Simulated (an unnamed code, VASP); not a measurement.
## One calculation of Al3P4, two programs

```
CELL_PARAMETERS angstrom
5.21668 -5.77497 0.00019
4.69323 -0.52365 5.86852
0.50291 -5.27226 5.88926
ATOMIC_POSITIONS crystal
Al 0.97920 0.59331 0.97830
Al 0.03630 0.54018 0.43890
Al 0.98150 0.00525 0.99864
Al 0.53656 0.43322 0.02506
Al 0.50758 0.51594 0.49688
Al 0.49950 0.95802 0.49870
P 0.50932 0.18466 0.94669
P 0.38739 0.35362 0.41411
P 0.26232 0.73019 0.89027
P 0.33521 0.93189 0.34147
P 0.89812 0.43739 0.85003
P 0.86895 0.38162 0.40257
P 0.82377 0.01075 0.81108
P 0.86864 0.92937 0.38524
```

Alike in both runs: task single point; functional PBE; k mesh 5 × 5 × 5; occupations gaussian, width 0.1 eV; no spin polarisation.

|  | VASP | unnamed code |
| --- | --- | --- |
| version | VASP 6.6.1 | unnamed code |
| potentials or method | VASP PAW PBE potentials, release 64 (Al, P) | scalar-relativistic, plane waves, PAW |
| plane-wave cutoff (eV) | 500 | 420 |
| valence electrons in the cell | 58 | 58 |

```csv
,VASP,unnamed code,unnamed code less VASP
gap on the k mesh at the Fermi level (eV),none,none,-
pressure (GPa),0.3,0.4,+0.11
"traceless stress, the component that is largest in VASP (GPa)",-0.86,-0.85,+0.010
rms of the force components (eV/Å),0.120,0.117,-0.0021
```

Atom by atom the forces differ by 0.009 eV/Å (rms over components). A gap of «none» marks a metal or a gap that the smearing closes.

How long it took:

|  | VASP | unnamed code |
| --- | --- | --- |
| wall time | not given | 24 s |
| run on | 1 core | 4 threads |
| processor | Intel Xeon Platinum 8488C (Sapphire Rapids) | Intel Xeon Platinum 8259CL (Skylake/Cascade Lake) |
| launch command | `mpirun -np 1 vasp_std > vasp.out` | `dft run input.yaml --threads 4 --pin off --max-ram 9216MiB --backend cpu --events-out ev --progress --plain --runs-dir out` |

Each time is that of a single run on a shared host, so it is rough. A run may also have computed things that aren't shown. The unnamed code was a development build. These times show the scale of the cost.
